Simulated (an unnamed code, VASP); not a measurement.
Cu in VASP and in the unnamed code

```
Cu
1.0
     0.00000    1.75888    1.75888
     1.75888    0.00000    1.75888
     1.75888    1.75888    0.00000
Cu
1
Direct
  0.00000 0.00000 0.00000
```

Alike in both runs: task relaxation of cell and atoms; functional LDA; k mesh 28 × 28 × 28; occupations fermi-dirac, width 0.15 eV; no spin polarisation.

|  | VASP | unnamed code |
| --- | --- | --- |
| version | VASP 6.6.1 | unnamed code |
| potentials or method | VASP PAW LDA potentials, release 64 (Cu), cutoff 600 eV | scalar-relativistic, plane waves, PAW |
| valence electrons in the cell | 11 | 19 |

|  | VASP | unnamed code | unnamed code less VASP |
| --- | --- | --- | --- |
| gap on the k mesh at the Fermi level, each at its own relaxed structure (eV) | none | none | - |
| relaxed volume (Å³/atom) | 10.94 | 10.89 | -0.055 |
| relaxed cell length with the largest relative difference (Å) | 2.492 | 2.488 | -0.0042 |

LDA's correlation is that of Perdew and Zunger in VASP and of Perdew and Wang (1992) in the unnamed code. A gap of «none» marks a metal or a gap that the smearing closes. VASP's potentials hold 11 valence electrons a cell and the unnamed code's 19, so a difference there can come from the potentials and not from the codes.

How long it took:

|  | VASP | unnamed code |
| --- | --- | --- |
| wall time | not given | 7.5 s |
| run on | 1 core | 4 threads |
| processor | Intel Xeon Platinum 8488C (Sapphire Rapids) | AMD EPYC 7R43 (Zen 3) |
| launch command | `mpirun -np 1 vasp_std > vasp.out` | `dft run input.yaml --threads 4 --pin off --max-ram 10240MiB --backend cpu --events-out ev --progress --plain --runs-dir out` |

Each time is that of a single run on a shared host, so it is rough. The unnamed code's time covers its whole relaxation, of 4 steps. The unnamed code was a development build.
